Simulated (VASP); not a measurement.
# Pb (I4/mmm) in VASP: a series of runs, part 2 of 2

VASP 6.6.1.

## Step 3: Single point, PBEsol

Contents of INCAR:

```
  PREC = Accurate
  ENCUT = 520
  EDIFF = 1E-6
  ISMEAR = 0
  SIGMA = 0.15
  LREAL = False
  LASPH = True
  NELM = 80
  ALGO = Fast
  ISIF = 2
  LWAVE = False
  LCHARG = False
  GGA = PS
  NBANDS = 13
```

Contents of KPOINTS:

```
regular mesh
0
Gamma
  18 18 18
```

Contents of POSCAR:

```
Pb
1.0
   -1.9177542385      1.9177542385      2.1095296623
    1.9177542385     -1.9177542385      2.1095296623
    1.9177542385      1.9177542385     -2.1095296623
Pb
1
Direct
    0.0000000000      0.0000000000      0.0000000000
```

Potentials or basis: VASP PAW PBE potentials, release 64 (Pb_d).

The run is started by

```
cat potpaw_PBE.64/Pb_d/POTCAR > POTCAR
mpirun -np 1 vasp_std > vasp.out
```

Wall time 81 s (1 thread of Intel Xeon 6975P-C (Granite Rapids), shared host); peak memory 0.3 GiB.

It converged, with:

| Property | Result |
| --- | --- |
| Free energy | -3.9670 eV |
| Pressure | -1.5 GPa |
| Band gap on the k mesh | zero (bands 7 and 8 overlap by 9.10 eV) |

Stress tensor (GPa, compression positive):
```
-1.95  0.00  0.00
 0.00 -1.95  0.00
 0.00  0.00 -0.62
```

Levels at points of the mesh, in eV from the Fermi level:
| k point | band 3 | band 4 | band 5 | band 6 | band 7 | band 8 | band 9 | band 10 | band 11 | band 12 |
| --- | --- | --- | --- | --- | --- | --- | --- | --- | --- | --- |
| (0.00, 0.00, 0.00) | -16.97 | -16.82 | -16.76 | -11.60 | 7.19 | 7.50 | 7.50 | 10.45 | 11.36 | 11.70 |
| (0.50, 0.00, 0.00) | -16.84 | -16.77 | -16.65 | -7.99 | -4.01 | 3.82 | 5.57 | 7.93 | 9.37 | 12.02 |
| (0.50, 0.50, 0.00) | -16.77 | -16.76 | -16.63 | -7.57 | -3.77 | 2.78 | 4.13 | 6.65 | 8.02 | 15.46 |
| (0.50, 0.50, 0.50) | -16.70 | -16.67 | -16.67 | -5.38 | -1.34 | 0.23 | 0.23 | 4.32 | 5.04 | 16.56 |

Caveat: the PAW data sets were made with another functional, which shifts forces and pressure a little; spin-orbit coupling is left out, which moves the levels of the heavy elements.

## Step 4: Single point, PBEsol

Contents of INCAR:

```
ALGO = Fast ; EDIFF = 1E-6
ENCUT = 520 ; GGA = PS
ISIF = 2 ; ISMEAR = 0
LASPH = T ; LCHARG = T
LELF = T ; LREAL = F
LVHAR = T ; LWAVE = F
NBANDS = 13 ; NELM = 60
PREC = Accurate ; SIGMA = 0.15
```

Contents of KPOINTS:

```
k-points
0
Gamma
  18 18 18
```

Contents of POSCAR:

```
Pb
1.0
   -2.2853500315      2.2853500315      1.4854775205
    2.2853500315     -2.2853500315      1.4854775205
    2.2853500315      2.2853500315     -1.4854775205
Pb
1
Direct
    0.0000000000      0.0000000000      0.0000000000
```

Potentials or basis: VASP PAW PBE potentials, release 64 (Pb_d).

The run is started by

```
cat potpaw_PBE.64/Pb_d/POTCAR > POTCAR
mpirun -np 1 vasp_std > vasp.out
```

OUTCAR:

```text
EDIFF = 1E-6
   ENCUT = 520
   GGA = PS
   ISIF = 2
   ISMEAR = 0
   LASPH = T
   LREAL = F
   NELM = 60
   PREC = Accurate

 ion  position               nearest neighbor table
   1  0.000  0.000  0.000-

  LATTYP: Found a body centered tetragonal cell.
 ALAT       =     4.5707000630
 C/A-ratio  =     0.6500000000

  Lattice vectors:

 A1 = (  -2.2853500315,   2.2853500315,   1.4854775205)
 A2 = (   2.2853500315,  -2.2853500315,   1.4854775205)
 A3 = (   2.2853500315,   2.2853500315,  -1.4854775205)

[... 563 lines left out ...]

 [... further k-points ...]

------------------------ aborting loop because EDIFF is reached ----------------------------------------

  FORCE on cell =-STRESS in cart. coord.  units (eV):
  Direction    XX          YY          ZZ          XY          YZ          ZX
  --------------------------------------------------------------------------------------
  -------------------------------------------------------------------------------------
  Total       -0.4403414     -0.4403414      2.2874393      0.0000000      0.0000000      0.0000000
  in kB      -22.7336183    -22.7336183    118.0942186      0.0000000      0.0000000      0.0000000
  external PRESSURE =      24.2089940 kB  Pullay stress =       0.0000000 kB

 VOLUME and BASIS-vectors are now :
 -----------------------------------------------------------------------------
  energy-cutoff  :      520.00
  volume of cell :       31.03
      direct lattice vectors                 reciprocal lattice vectors
    -2.285350032  2.285350032  1.485477520     0.000000000  0.218784866  0.336592101
     2.285350032 -2.285350032  1.485477520     0.218784866  0.000000000  0.336592101
     2.285350032  2.285350032 -1.485477520     0.218784866  0.218784866  0.000000000

 POSITION                                       TOTAL-FORCE (eV/Angst)
 -----------------------------------------------------------------------------------
      0.00000      0.00000      0.00000         0.000000      0.000000     -0.000000
 -----------------------------------------------------------------------------------
    total drift:                               -0.000000     -0.000000     -0.000000

  FREE ENERGIE OF THE ION-ELECTRON SYSTEM (eV)
  ---------------------------------------------------
  free  energy   TOTEN  =        -3.7977855171 eV

  energy  without entropy=       -3.7924138860  energy(sigma->0) =       -3.79509970
```

stdout:

```text
POSCAR found type information on POSCAR Pb
 POSCAR found :  1 types and       1 ions
 scaLAPACK will be used
 -----------------------------------------------------------------------------
|                                                                             |
|                                                                             |
|     You enforced a specific xc type in the INCAR file but a different       |
|     I HOPE YOU KNOW WHAT YOU ARE DOING!                                     |
|                                                                             |
 -----------------------------------------------------------------------------

 LDA part: xc-table for (Slater+PW92), standard interpolation
 POSCAR, INCAR and KPOINTS ok, starting setup
 FFT: planning ... GRIDC
 FFT: planning ... GRID_SOFT
 FFT: planning ... GRID
 WAVECAR not read
 entering main loop
WARNING in EDDRMM: call to ZHEGV failed, returncode =   6  3     12
WARNING in EDDRMM: call to ZHEGV failed, returncode =   8  4     12
WARNING in EDDRMM: call to ZHEGV failed, returncode =   8  4     12
```

It took 83 s on 1 thread of Intel Xeon 6975P-C (Granite Rapids), shared host; peak memory 0.3 GiB.

What came out:

```
Free energy            : -3.7978 eV
Pressure               : 2.4 GPa
Band gap on the k mesh : zero (bands 7 and 8 overlap by 7.29 eV)
```

Caveat: the stress differs along the axes, from -2 to 12 GPa; the PAW data sets were made with another functional, which shifts forces and pressure a little; spin-orbit coupling is left out, which moves the levels of the heavy elements.

## Step 5: The runs side by side

```tsv
cell	gap on the mesh (eV)	pressure (GPa)
a = 3.434 Å, angles 107.3, 107.3, 113.9°, 1 atom	none	-1.6
a = 3.436 Å, angles 112.1, 112.1, 104.2°, 1 atom	none	-1.5
a = 3.557 Å, angles 100.0, 100.0, 130.6°, 1 atom	none	2.4
```

Alike in all rows: task single point; level PBEsol; potentials or basis VASP PAW PBE potentials, release 64 (Pb_d); no spin polarisation; k mesh 18 × 18 × 18; cutoff (eV) 520; smearing gaussian 0.15 eV.

Caveats: the PAW data sets were made with another functional, which shifts forces and pressure a little; spin-orbit coupling is left out, which moves the levels of the heavy elements; the stress differs along the axes, from -2 to 12 GPa (at least some runs).

Total energies depend on the potentials used, so only differences within one code and one set of settings carry meaning.
